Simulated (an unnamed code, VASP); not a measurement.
# Two plane-wave programs on BeS

INCAR

```
PREC = Accurate
ENCUT = 520
EDIFF = 1E-7
ISMEAR = 0
SIGMA = 0.1
LREAL = Auto
LASPH = T
NELM = 100
ALGO = Normal
ISIF = 2
LWAVE = F
LCHARG = T
GGA = PE
LELF = T
LVHAR = T
NBANDS = 46
```

Contents of KPOINTS:

```
Automatic mesh
0
Gamma
  4 2 6
```

POSCAR

```
BeS
1.0
    5.3222847800      0.0000000000      0.0000000000
    0.0000000000     10.9688796800      0.0000000000
    0.0000000000      0.0000000000      3.1447361100
Be S
8 8
Direct
    0.8148029400      0.6665878300      0.0000000000
    0.3148029400      0.8334121700      0.0000000000
    0.8155520400      0.9108229500      0.5000000000
    0.3155520400      0.5891770500      0.5000000000
    0.1851970600      0.3334121700      0.0000000000
    0.6851970600      0.1665878300      0.0000000000
    0.1844479600      0.0891770500      0.5000000000
    0.6844479600      0.4108229500      0.5000000000
    0.6851970600      0.8334121700      0.0000000000
    0.1851970600      0.6665878300      0.0000000000
    0.6844479600      0.5891770500      0.5000000000
    0.1844479600      0.9108229500      0.5000000000
    0.3148029400      0.1665878300      0.0000000000
    0.8148029400      0.3334121700      0.0000000000
    0.3155520400      0.4108229500      0.5000000000
    0.8155520400      0.0891770500      0.5000000000
```

Input for the unnamed code:

```yaml
crystal:
  lattice:
    - [5.32228478, 0.0, 0.0]
    - [0.0, 10.96887968, 0.0]
    - [0.0, 0.0, 3.14473611]
  atoms:
    - { symbol: Be, position: [0.81480294, 0.66658783, 0.0] }
    - { symbol: Be, position: [0.31480294, 0.83341217, 0.0] }
    - { symbol: Be, position: [0.81555204, 0.91082295, 0.5] }
    - { symbol: Be, position: [0.31555204, 0.58917705, 0.5] }
    - { symbol: Be, position: [0.18519706, 0.33341217, 0.0] }
    - { symbol: Be, position: [0.68519706, 0.16658783, 0.0] }
    - { symbol: Be, position: [0.18444796, 0.08917705, 0.5] }
    - { symbol: Be, position: [0.68444796, 0.41082295, 0.5] }
    - { symbol: S, position: [0.68519706, 0.83341217, 0.0] }
    - { symbol: S, position: [0.18519706, 0.66658783, 0.0] }
    - { symbol: S, position: [0.68444796, 0.58917705, 0.5] }
    - { symbol: S, position: [0.18444796, 0.91082295, 0.5] }
    - { symbol: S, position: [0.31480294, 0.16658783, 0.0] }
    - { symbol: S, position: [0.81480294, 0.33341217, 0.0] }
    - { symbol: S, position: [0.31555204, 0.41082295, 0.5] }
    - { symbol: S, position: [0.81555204, 0.08917705, 0.5] }
basis:
  ecutwfc: 420
kpoints:
  mp_grid: { grid: [4, 2, 6] }
hamiltonian:
  xc: pbe
scf:
  occupations: { method: gaussian, width: 0.1 }
  lower_state_search: "off"
output:
  forces: true
  stress: true
  eigenvalues: true
```

Alike in both runs: task single point; functional PBE; k mesh 4 × 2 × 6; occupations gaussian, width 0.1 eV; no spin polarisation.

|  | VASP | unnamed code |
| --- | --- | --- |
| version | VASP 6.6.1 | unnamed code |
| potentials or method | VASP PAW PBE potentials, release 64 (Be, S) | scalar-relativistic, plane waves, PAW |
| plane-wave cutoff (eV) | 520 | 420 |
| valence electrons in the cell | 64 | 64 |

|  | VASP | unnamed code | unnamed code less VASP |
| --- | --- | --- | --- |
| gap on the k mesh at the Fermi level (eV) | 2.72 | 2.72 | -0.002 |
| least direct gap on the mesh (eV) | 3.70 | 3.69 | -0.012 |
| rms of the force components (eV/Å) | 0.363 | 0.361 | -0.0016 |

Atom by atom the forces differ by 0.003 eV/Å (rms over components). The functional is the same, so the differences come from potentials, cutoffs and numerics.

Cost of the runs:

- unnamed code: 6.7 s of wall time on 1 thread of an Intel Xeon 6975P-C (Granite Rapids), started by `dft run input.yaml --threads 1 --pin off --max-ram 2560MiB --backend cpu --events-out ev --progress --plain --runs-dir out`.

Each run was timed once on a shared host, so it is rough. A time includes anything else that the run computed. The unnamed code was a development build. These times show the scale of the cost.
